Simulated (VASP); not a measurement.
# MgBe2SO2 (P3m1) in VASP: a series of runs

MgBe2SO2 is run at these levels: PBE; tasks: relaxation of cell and atoms, single point.

Everything below comes from runs of VASP 6.6.1. Logs are shortened: lines on timing, memory, paths and dates and some standing lists are left out, and cuts for length are marked.

## 1. The cell of the first run

It takes space group P3m1 (No. 156, trigonal). Conventional cell: a = 2.987 Å, b = 2.987 Å, c = 8.042 Å, α = 90.00°, β = 90.00°, γ = 120.00°. Within 2.7 Å of Mg (site symmetry 3m) lie 4 Be at 1.95 to 2.06 Å and 1 O at 2.67 Å. Within 2.6 Å of Be (site symmetry 3m) lie 1 Mg at 1.95 Å and 3 O at 2.25 Å. Within 2.7 Å of Be (site symmetry 3m) lie 3 Mg at 2.06 Å and 3 O at 2.32 Å. S (site symmetry 3m) has 6 O at 1.98 to 2.00 Å within 2.6 Å. O (site symmetry 3m) has 3 S at 1.98 Å and 3 Be at 2.32 Å and 3 O at 2.63 Å and 1 Mg at 2.67 Å within 2.7 Å. Within 2.7 Å of O (site symmetry 3m) lie 3 S at 2.00 Å and 3 Be at 2.25 Å and 3 O at 2.63 Å.

The cell was generated, and may not be a known phase.

## 2. Relaxation of cell and atoms, PBE

File INCAR:

```
  PREC = Accurate
  ENCUT = 600
  EDIFF = 1E-6
  ISMEAR = 0
  SIGMA = 0.1
  LREAL = F
  LASPH = T
  NELM = 100
  ALGO = Normal
  ISIF = 3
  LWAVE = F
  LCHARG = F
  GGA = PE
  IBRION = 2
  NSW = 90
  EDIFFG = -0.04
```

File KPOINTS:

```
regular mesh
0
Gamma
  6 6 2
```

File POSCAR:

```
MgBe2SO2
1.0
    2.9874954300      0.0000000000      0.0000000000
   -1.4937477200      2.5872469400      0.0000000000
    0.0000000000      0.0000000000      8.0422188300
Mg Be S O
1 2 1 2
Direct
    0.0000000000      0.0000000000      0.4499650000
    0.0000000000      0.0000000000      0.6919419800
    0.3333333300      0.6666666700      0.3107000000
    0.6666666700      0.3333333300      0.9973989700
    0.0000000000      0.0000000000      0.1183410000
    0.3333333300      0.6666666700      0.8716530200
```

Potentials or basis: VASP PAW PBE potentials, release 64 (Mg, Be, S, O).

Command:

```bash
> cat potpaw_PBE.64/Mg/POTCAR potpaw_PBE.64/Be/POTCAR potpaw_PBE.64/S/POTCAR potpaw_PBE.64/O/POTCAR > POTCAR
> mpirun -np 1 vasp_std > vasp.out
```

OUTCAR:

```text
PREC = Accurate
   ENCUT = 600
   EDIFF = 1E-6
   ISMEAR = 0
   LREAL = F
   LASPH = T
   NELM = 100
   ISIF = 3
   GGA = PE
   IBRION = 2
   NSW = 90
   EDIFFG = -0.04

 ion  position               nearest neighbor table
   1  0.000  0.000  0.450-   2 1.95   3 2.06   3 2.06   3 2.06   5 2.67
   2  0.000  0.000  0.692-   1 1.95
   3  0.333  0.667  0.311-   1 2.06   1 2.06   1 2.06
   4  0.667  0.333  0.997-   5 1.98   5 1.98   5 1.98   6 2.00   6 2.00   6 2.00
   5  0.000  0.000  0.118-   4 1.98   4 1.98   4 1.98   1 2.67
   6  0.333  0.667  0.872-   4 2.00   4 2.00   4 2.00

  LATTYP: Found a hexagonal cell.
 ALAT       =     2.9874954300
 C/A-ratio  =     2.6919602116

  Lattice vectors:

 A1 = (   2.9874954300,   0.0000000000,   0.0000000000)
 A2 = (  -1.4937477200,   2.5872469400,   0.0000000000)
 A3 = (   0.0000000000,   0.0000000000,   8.0422188300)

Analysis of symmetry for initial positions (statically):
=====================================================================
 Subroutine PRICEL returns:
 Original cell was already a primitive cell.

 Routine SETGRP: Setting up the symmetry group for a
 hexagonal supercell.

 Subroutine GETGRP returns: Found  6 space group operations
 (whereof  6 operations were pure point group operations)
 out of a pool of 24 trial point group operations.

The static configuration has the point symmetry C_3v.

Analysis of symmetry for dynamics (positions and initial velocities):
=====================================================================
 Subroutine PRICEL returns:
 Original cell was already a primitive cell.

 Routine SETGRP: Setting up the symmetry group for a
 hexagonal supercell.

 Subroutine GETGRP returns: Found  6 space group operations
 (whereof  6 operations were pure point group operations)
 out of a pool of 24 trial point group operations.

The dynamic configuration has the point symmetry C_3v.

 Subroutine INISYM returns: Found  6 space group operations
 (whereof  6 operations are pure point group operations),
 and found     1 'primitive' translations

----------------------------------------------------------------------------------------

                                     Primitive cell

  volume of cell :      62.1614

  direct lattice vectors                    reciprocal lattice vectors
     2.987495430  0.000000000  0.000000000     0.334728546  0.193255616  0.000000000
    -1.493747720  2.587246940  0.000000000     0.000000000  0.386511231  0.000000000
     0.000000000  0.000000000  8.042218830     0.000000000  0.000000000  0.124343794

  length of vectors
     2.987495430  2.987495436  8.042218830     0.386511232  0.386511231  0.124343794

  position of ions in fractional coordinates (direct lattice)
     0.000000000  0.000000000  0.449965000
     0.000000000  0.000000000  0.691941980
     0.333333330  0.666666670  0.310700000
     0.666666670  0.333333330  0.997398970
     0.000000000  0.000000000  0.118341000
     0.333333330  0.666666670  0.871653020

  ion indices of the primitive-cell ions
   primitive index   ion index
                 1           1
                 2           2
                 3           3
                 4           4
                 5           5
                 6           6

----------------------------------------------------------------------------------------

 KPOINTS: regular mesh

Automatic generation of k-mesh.
 Grid dimensions read from file:
 generate k-points for:    6    6    2

 Generating k-lattice:

  Cartesian coordinates                     Fractional coordinates (reciprocal lattice)
     0.055788091  0.032209269  0.000000000     0.166666667  0.000000000  0.000000000
     0.000000000  0.064418539  0.000000000     0.000000000  0.166666667  0.000000000
     0.000000000  0.000000000  0.062171897     0.000000000  0.000000000  0.500000000

  Length of vectors
     0.064418539  0.064418539  0.062171897

  Shift w.r.t. Gamma in fractional coordinates (k-lattice)
     0.000000000  0.000000000  0.000000000

 Subroutine IBZKPT returns following result:
 ===========================================

 Found     14 irreducible k-points:

 Following reciprocal coordinates:
            Coordinates               Weight
  0.000000  0.000000  0.000000      1.000000
  0.166667  0.000000  0.000000      6.000000
  0.333333  0.000000  0.000000      6.000000
  0.500000  0.000000  0.000000      3.000000
  0.166667  0.166667  0.000000      6.000000
  0.333333  0.166667  0.000000     12.000000
  0.333333  0.333333  0.000000      2.000000
  0.000000  0.000000  0.500000      1.000000
  0.166667  0.000000  0.500000      6.000000
  0.333333  0.000000  0.500000      6.000000
  0.500000  0.000000  0.500000      3.000000
  0.166667  0.166667  0.500000      6.000000
  0.333333  0.166667  0.500000     12.000000
  0.333333  0.333333  0.500000      2.000000
   k-points           NKPTS =     14   k-points in BZ     NKDIM =     14   number of bands    NBANDS=     16
[... 54 lines left out ...]
 NGX is ok and might be reduce to    24

--------------------------------------- Ionic step        1  -------------------------------------------

 number of electron      24.0000004 magnetization

 Free energy of the ion-electron system (eV)
  ---------------------------------------------------
  ext. energy  EPLUGINS =         0.00000000
  ---------------------------------------------------
  free energy    TOTEN  =       -15.94209921 eV

  energy without entropy =      -15.93098721  energy(sigma->0) =      -15.93654321

------------------------ aborting loop because EDIFF is reached ----------------------------------------

  FORCE on cell =-STRESS in cart. coord.  units (eV):
  Direction    XX          YY          ZZ          XY          YZ          ZX
  --------------------------------------------------------------------------------------
  -------------------------------------------------------------------------------------
  Total       11.7987878     11.7987879     21.0978166     -0.0000000     -0.0000000      0.0000000
  in kB      304.1073781    304.1073790    543.7848166     -0.0000006     -0.0000000      0.0000000
  external PRESSURE =     383.9998579 kB  Pullay stress =       0.0000000 kB
[... 101 lines left out ...]
  FREE ENERGIE OF THE ION-ELECTRON SYSTEM (eV)
  ---------------------------------------------------
  free  energy   TOTEN  =       -19.7093166905 eV

  energy  without entropy=      -19.6923421242  energy(sigma->0) =      -19.70082941

 E-fermi :   4.0841     XC(G=0):  -9.6877

 val. band max:        4.0169414630   @ k =   0.3333   0.0000   0.5000
 cond. band min:       4.2265376090   @ k =   0.0000   0.0000   0.5000
 fundamental gap:      0.2095961460
 Fermi energy:         4.0841295326

 k-point     1 :       0.0000    0.0000    0.0000
  band No.  band energies     occupation
      1     -16.3006      2.00000
      2     -15.0188      2.00000
      3      -8.7129      2.00000
      4      -2.4167      2.00000
      5      -1.3201      2.00000
      6      -0.1811      2.00000
[... 8 lines left out ...]
     15       6.5738      0.00000
     16       9.6742      0.00000
[... 230 lines left out ...]
  band No.  band energies     occupation
      1     -14.9176      2.00000
      2     -14.3705      2.00000
      3      -9.4970      2.00000
      4      -3.4095      2.00000
      5      -3.0419      2.00000
      6      -2.7959      2.00000
[... 8 lines left out ...]
     15       5.3339      0.00000
     16       6.4309      0.00000

 E-fermi :   4.7046     XC(G=0): -10.0117

 val. band max:        4.6375395145   @ k =   0.3333   0.1667   0.5000
 cond. band min:       5.0040416235   @ k =   0.5000   0.0000   0.0000
 fundamental gap:      0.3665021090
 Fermi energy:         4.7045548663

 k-point     1 :       0.0000    0.0000    0.0000
  band No.  band energies     occupation
      1     -15.9016      2.00000
      2     -15.0228      2.00000
      3     -10.6050      2.00000
      4      -2.6500      2.00000
      5      -1.7942      2.00000
      6       0.7239      2.00000
[... 8 lines left out ...]
     15       8.8049      0.00000
     16      12.4854      0.00000
[... 230 lines left out ...]
  band No.  band energies     occupation
      1     -14.7683      2.00000
      2     -13.9316      2.00000
      3      -6.0021      2.00000
      4      -3.0770      2.00000
      5      -2.3184      2.00000
      6      -1.8686      2.00000
[... 8 lines left out ...]
     15       9.3942      0.00000
     16       9.6556      0.00000

[... ionic steps 4 to 43 ...]

--------------------------------------- Ionic step       44  -------------------------------------------

 number of electron      23.9999990 magnetization

------------------------ aborting loop because EDIFF is reached ----------------------------------------

  FORCE on cell =-STRESS in cart. coord.  units (eV):
  Direction    XX          YY          ZZ          XY          YZ          ZX
  --------------------------------------------------------------------------------------
  -------------------------------------------------------------------------------------
  Total       -0.0746989     -0.0746989     -0.0021774      0.0000000      0.0000000      0.0000000
  in kB       -1.6789089     -1.6789089     -0.0489396      0.0000000      0.0000000      0.0000000
  external PRESSURE =      -1.1355858 kB  Pullay stress =       0.0000000 kB
[... 65 lines left out ...]
  energy  without entropy=      -31.8277837712  energy(sigma->0) =      -31.83433380

--------------------------------------- Ionic step       46  -------------------------------------------

 number of electron      23.9999996 magnetization

 Free energy of the ion-electron system (eV)
  ---------------------------------------------------
  ext. energy  EPLUGINS =         0.00000000
  ---------------------------------------------------
  free energy    TOTEN  =       -31.84133553 eV

  energy without entropy =      -31.82788958  energy(sigma->0) =      -31.83461256

 E-fermi :   4.5390     XC(G=0):  -9.8890

 val. band max:        4.4738117816   @ k =   0.3333   0.1667   0.0000
 cond. band min:       4.6785301896   @ k =   0.1667   0.1667   0.0000
 fundamental gap:      0.2047184080
 Fermi energy:         4.5389771317

 k-point     1 :       0.0000    0.0000    0.0000
  band No.  band energies     occupation
      1     -16.1155      2.00000
      2     -15.1064      2.00000
      3     -10.8753      2.00000
      4      -2.9469      2.00000
      5      -1.6909      2.00000
      6       0.6227      2.00000
[... 8 lines left out ...]
     15       8.5830      0.00000
     16      12.1417      0.00000
[... 278 lines left out ...]
  FREE ENERGIE OF THE ION-ELECTRON SYSTEM (eV)
  ---------------------------------------------------
  free  energy   TOTEN  =       -31.8413355313 eV

  energy  without entropy=      -31.8278895797  energy(sigma->0) =      -31.83461256

 reached required accuracy - stopping structural energy minimisation
```

It took 6.3 min on 1 thread of Intel Xeon Platinum 8559C (Emerald Rapids), shared host; peak memory 0.21 GiB.

What came out:

```
Free energy                           : -31.8413 eV
Relaxed volume                        : 11.86 Å³/atom
Relaxed cell                          : a = 2.728 Å, b = 2.728 Å, c = 11.037 Å, α = 90.00°, β = 90.00°, γ = 120.00°
Space group after relaxing (to 0.1 Å) : P3m1 (No. 156)
Pressure after relaxing               : 0.1 GPa
Largest force after relaxing          : 0.030 eV/Å
Band gap on the k mesh                : zero (bands 12 and 13 overlap by 2.24 eV)
```

Forces in eV/Å, atoms in the order of the input:
```
Mg   0.000  0.000 -0.030
Be   0.000  0.000  0.026
Be   0.000  0.000 -0.006
S    0.000  0.000 -0.022
O    0.000  0.000  0.003
O    0.000  0.000  0.029
```

Stress tensor (GPa, compression positive):
```
 0.21  0.00  0.00
 0.00  0.21  0.00
 0.00  0.00 -0.06
```

Final structure:
```
CELL_PARAMETERS angstrom
2.72813 0.00000 0.00000
-1.36407 2.36263 0.00000
0.00000 0.00000 11.03660
ATOMIC_POSITIONS crystal
Mg 0.00000 0.00000 0.46169
Be 0.00000 0.00000 0.74284
Be 0.33333 0.66667 0.22966
S 0.66667 0.33333 0.01113
O 0.00000 0.00000 0.26178
O 0.33333 0.66667 0.73290
```

Caveat: the k points lie up to 0.44 Å⁻¹ apart in the final cell, too coarse for converged energies and pressures of a metal; a cell axis changed by over 15 % at a fixed basis, so the end point is rough.

## 3. Single point, PBE

This run uses another cell than the first one, of 13.12 Å³/atom.

File INCAR:

```
PREC = Accurate
ENCUT = 520
EDIFF = 1E-6
ISMEAR = 0
SIGMA = 0.1
LREAL = False
LASPH = True
NELM = 80
ALGO = Normal
ISIF = 2
LWAVE = False
LCHARG = False
GGA = PE
NBANDS = 21
```

File KPOINTS:

```
Automatic mesh
0
Gamma
  18 18 4
```

File POSCAR:

```
MgBe2SO2
1.0
    2.7326131377      0.0000000000      0.0000000000
   -1.3663065688      2.3665123960      0.0000000000
    0.0000000000      0.0000000000     12.1708360891
Mg Be S O
1 2 1 2
Direct
    0.0000000000      0.0000000000      0.4385039438
    0.0000000000      0.0000000000      0.7418868882
    0.3333333333      0.6666666667      0.2254110612
    0.6666666667      0.3333333333      0.0352619011
    0.0000000000      0.0000000000      0.2617562956
    0.3333333333      0.6666666667      0.7371798800
```

Potentials or basis: VASP PAW PBE potentials, release 64 (Mg, Be, S, O).

Command:

```bash
> cat potpaw_PBE.64/Mg/POTCAR potpaw_PBE.64/Be/POTCAR potpaw_PBE.64/S/POTCAR potpaw_PBE.64/O/POTCAR > POTCAR
> mpirun -np 1 vasp_std > vasp.out
```

Run time: 2.2 min. Hardware: 1 thread of Intel Xeon Platinum 8559C (Emerald Rapids), shared host; peak memory 0.35 GiB.

The run converged. Its results:

| Quantity | Value |
| --- | --- |
| Free energy | -32.0739 eV |
| Pressure | 0.1 GPa |
| Largest force | 0.018 eV/Å |
| Band gap on the k mesh | zero (bands 12 and 13 overlap by 2.95 eV) |

Forces on the atoms (eV/Å):
```
Mg   0.000  0.000 -0.011
Be   0.000  0.000 -0.009
Be   0.000  0.000 -0.008
S    0.000  0.000  0.001
O    0.000  0.000  0.018
O    0.000  0.000  0.008
```

Stress tensor (GPa, compression positive):
```
 0.15  0.00  0.00
 0.00  0.15  0.00
 0.00  0.00 -0.09
```

Levels at points of the mesh, in eV from the Fermi level:
```
           k point  band 9  band 10  band 11  band 12  band 13  band 14  band 15  band 16
(0.00, 0.00, 0.00)   -3.20    -2.81    -2.81     1.66     3.65     3.65     3.83     6.88
(0.50, 0.00, 0.00)   -4.18    -2.61    -1.20     0.20     1.19     2.12     4.23     5.64
(0.00, 0.00, 0.50)   -2.88    -2.81    -2.81     1.34     3.65     3.65     4.64     5.52
(0.50, 0.00, 0.50)   -4.18    -2.61    -1.19     0.20     1.19     2.11     4.12     5.73
```

## 4. Relaxation of cell and atoms, PBE

This run uses another cell than the first one, of 12.98 Å³/atom.

File INCAR:

```
SYSTEM = MgBe2SO2
ALGO = Normal
EDIFF = 1E-6
EDIFFG = -0.01
ENCUT = 600
GGA = PE
IBRION = 2
ISIF = 3
ISMEAR = 0
LASPH = .True.
LCHARG = .False.
LREAL = .False.
LWAVE = .False.
NELM = 100
NSW = 100
PREC = Accurate
SIGMA = 0.1
```

File KPOINTS:

```
k-points
0
Gamma
  18 18 4
  0 0 0
```

File POSCAR:

```
MgBe2SO2
1.0
    2.7287895804      0.0000000000      0.0000000000
   -1.3643947902      2.3632010982      0.0000000000
    0.0000000000      0.0000000000     12.0784892524
Mg Be S O
1 2 1 2
Direct
    0.0000000000      0.0000000000      0.4444563257
    0.0000000000      0.0000000000      0.7409896962
    0.3333333333      0.6666666667      0.2290342947
    0.6666666667      0.3333333333      0.0283016863
    0.0000000000      0.0000000000      0.2612352752
    0.3333333333      0.6666666667      0.7359826919
```

Command:

```bash
> cat potpaw_PBE.64/Mg/POTCAR potpaw_PBE.64/Be/POTCAR potpaw_PBE.64/S/POTCAR potpaw_PBE.64/O/POTCAR > POTCAR
> mpirun -np 1 vasp_std > vasp.out
```

Wall time 19 min (1 thread of Intel Xeon Platinum 8559C (Emerald Rapids), shared host); peak memory 0.44 GiB.

The run converged. Its results:

- Free energy: -32.0795 eV
- Relaxed volume: 13.01 Å³/atom
- Relaxed cell: a = 2.733 Å, b = 2.733 Å, c = 12.068 Å, α = 90.00°, β = 90.00°, γ = 120.00°
- Space group after relaxing (to 0.1 Å): P3m1 (No. 156)
- Energy gained by relaxing: 1.4 meV/atom
- Ionic steps: 21
- Pressure after relaxing: 0.0 GPa
- Largest force after relaxing: 0.010 eV/Å
- Band gap on the k mesh: zero (bands 12 and 13 overlap by 2.99 eV)

Forces on the atoms (eV/Å):
```
Mg   0.000  0.000 -0.002
Be   0.000  0.000  0.006
Be   0.000  0.000 -0.003
S    0.000  0.000  0.010
O    0.000  0.000 -0.005
O    0.000  0.000 -0.005
```

Step by step:
```csv
step,energy change (eV),largest force (eV/Å),pressure (GPa),volume (Å³)
1,0.0000,0.1373,0.17,77.89
2,-0.0022,0.0851,-0.30,78.04
3,-0.0027,0.0850,-0.63,78.16
4,-0.0042,0.0840,-0.43,77.88
5,-0.0055,0.1092,0.06,77.24
6,-0.0065,0.0667,0.11,77.09
7,-0.0068,0.0337,0.18,76.93
8,-0.0068,0.0314,0.17,76.95
9,-0.0070,0.0203,0.00,77.10
10,-0.0070,0.0265,-0.15,77.24
11,-0.0070,0.0184,-0.10,77.19
12,-0.0072,0.0333,0.02,77.18
13,-0.0072,0.0368,0.05,77.18
14,-0.0073,0.0332,0.05,77.23
15,-0.0076,0.0222,0.06,77.40
16,-0.0079,0.0349,0.06,77.73
17,-0.0080,0.0236,0.02,77.83
18,-0.0081,0.0186,-0.09,78.03
19,-0.0081,0.0172,-0.02,78.04
20,-0.0081,0.0179,0.00,78.05
21,-0.0082,0.0099,0.02,78.05
```

Final structure:
```cif
data_structure
_symmetry_space_group_name_H-M 'P 1'
_symmetry_Int_Tables_number 1
_cell_length_a 2.7327
_cell_length_b 2.7327
_cell_length_c 12.0683
_cell_angle_alpha 90.000
_cell_angle_beta 90.000
_cell_angle_gamma 120.000
_cell_volume 78.05
loop_
_atom_site_label
_atom_site_type_symbol
_atom_site_fract_x
_atom_site_fract_y
_atom_site_fract_z
_atom_site_occupancy
Mg1 Mg 0.00000 0.00000 0.43995 1
Be1 Be 0.00000 0.00000 0.74194 1
Be2 Be 0.33333 0.66667 0.22527 1
S1 S 0.66667 0.33333 0.03365 1
O1 O 0.00000 0.00000 0.26206 1
O2 O 0.33333 0.66667 0.73714 1
```

Levels at points of the mesh, in eV from the Fermi level:
```
           k point  band 10  band 11  band 12  band 13  band 14  band 15
(0.00, 0.00, 0.00)    -2.83    -2.83     1.70     3.65     3.65     3.85
(0.50, 0.00, 0.00)    -2.64    -1.21     0.20     1.19     2.12     4.22
(0.00, 0.00, 0.50)    -2.83    -2.83     1.36     3.65     3.65     4.69
(0.50, 0.00, 0.50)    -2.64    -1.20     0.20     1.19     2.11     4.10
```

## 5. Overview

| task | cell | k mesh | cutoff (eV) | gap on the mesh (eV) | pressure (GPa) | relaxed volume (Å³/atom) | largest force (eV/Å) |
| --- | --- | --- | --- | --- | --- | --- | --- |
| relaxation of cell and atoms | relaxed from a = 2.987, b = 2.987, c = 8.042 Å, angles 90.0, 90.0, 120.0°, 6 atoms, atomic positions A | 6 × 6 × 2 | 600 | none | 0.1 | 11.86 | 0.03 |
| single point | a = 2.733, b = 2.733, c = 12.171 Å, angles 90.0, 90.0, 120.0°, 6 atoms, atomic positions B | 18 × 18 × 4 | 520 | none | 0.1 | - | 0.02 |
| relaxation of cell and atoms | relaxed from a = 2.729, b = 2.729, c = 12.078 Å, angles 90.0, 90.0, 120.0°, 6 atoms, atomic positions C | 18 × 18 × 4 | 600 | none | 0.0 | 13.01 | 0.01 |

Alike in all rows: level PBE; potentials or basis VASP PAW PBE potentials, release 64 (Mg, Be, S, O); no spin polarisation; smearing gaussian 0.1 eV.

Caveats: some runs use coarse meshes; a cell axis changed by over 15 % at a fixed basis, so the end point is rough (at least some runs).

Total energies depend on the potentials used, so only differences within one code and one set of settings carry meaning.

The gap in the log of VASP goes by the Fermi energy; the results here count the filled bands.